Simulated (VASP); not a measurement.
Crystal: CaInH.

```
CELL_PARAMETERS angstrom
3.69402 0.00000 0.00000
0.00000 3.72952 0.00000
0.00000 0.00000 3.84446
ATOMIC_POSITIONS crystal
Ca 0.00000 0.00000 0.00000
In 0.50000 0.50000 0.00000
H 0.50000 0.50000 0.50000
```

The cell was generated, and may not be a known phase.

| Property | Result |
| --- | --- |
| Program | VASP 6.6.1 |
| Task | relaxation of cell and atoms |
| Functional | PBE |
| Potentials or basis | VASP PAW PBE potentials, release 64 (Ca_sv, In_d, H) |
| Cutoff | 500 eV |
| k mesh | 6 × 6 × 4 |
| Occupations | gaussian, width 0.1 eV |
| Spin | no spin polarisation |

At the start: pressure 31.6 GPa; volume 17.65 Å³/atom.

Task: How do energy, volume and symmetry change on relaxing?

Result: Over 22 steps the energy falls by 884.2 meV/atom and the volume is 26.96 Å³/atom (+52.7 %); space group P4/mmm (No. 123, to 0.1 Å) before, Pmmm (No. 47, to 0.1 Å).

Step by step:
```csv
step,energy change (eV),largest force (eV/Å),pressure (GPa),volume (Å³)
1,0.0000,0.0000,31.60,52.96
2,-2.5272,0.0000,0.13,83.52
3,-2.5280,0.0000,0.72,81.58
4,-2.5287,0.0000,0.48,82.34
5,-2.5369,0.0000,0.05,83.40
6,-2.5376,0.0000,-0.10,83.83
7,-2.5389,0.0000,-0.08,83.70
8,-2.5447,0.0000,-0.02,83.30
9,-2.5624,0.0000,0.14,82.46
10,-2.6046,0.0000,0.58,80.58
11,-2.5885,0.0000,1.82,76.08
12,-2.6243,0.0000,1.12,78.34
13,-2.6246,0.0000,1.12,78.32
14,-2.6252,0.0000,1.11,78.29
15,-2.6260,0.0000,1.11,78.21
16,-2.6260,0.0000,1.09,78.05
17,-2.6263,0.0000,1.09,78.11
18,-2.6274,0.0000,1.07,78.17
19,-2.6305,0.0000,1.00,78.35
20,-2.6361,0.0000,0.85,78.71
21,-2.6449,0.0000,0.57,79.43
22,-2.6526,0.0000,0.06,80.88
```

Final structure:
```
Ca In H
1.0
     3.88106    0.00000    0.00000
     0.00000    5.15207    0.00000
     0.00000    0.00000    4.04477
Ca In H
1 1 1
Direct
  0.00000 0.00000 0.00000
  0.50000 0.50000 0.00000
  0.50000 0.50000 0.50000
```

Caveat: the k points lie up to 0.39 Å⁻¹ apart in the final cell, too coarse for converged energies and pressures of a metal; the volume moved by over 15 % at a fixed basis, so the end points are rough.

Timing: the PBE cell relaxation behind this (3 atoms in its input) needed 11 min of wall time on one MPI rank of Intel Xeon (Emerald Rapids). Launch command: `mpirun -np 1 vasp_std > vasp.out`. The host was shared with other jobs.
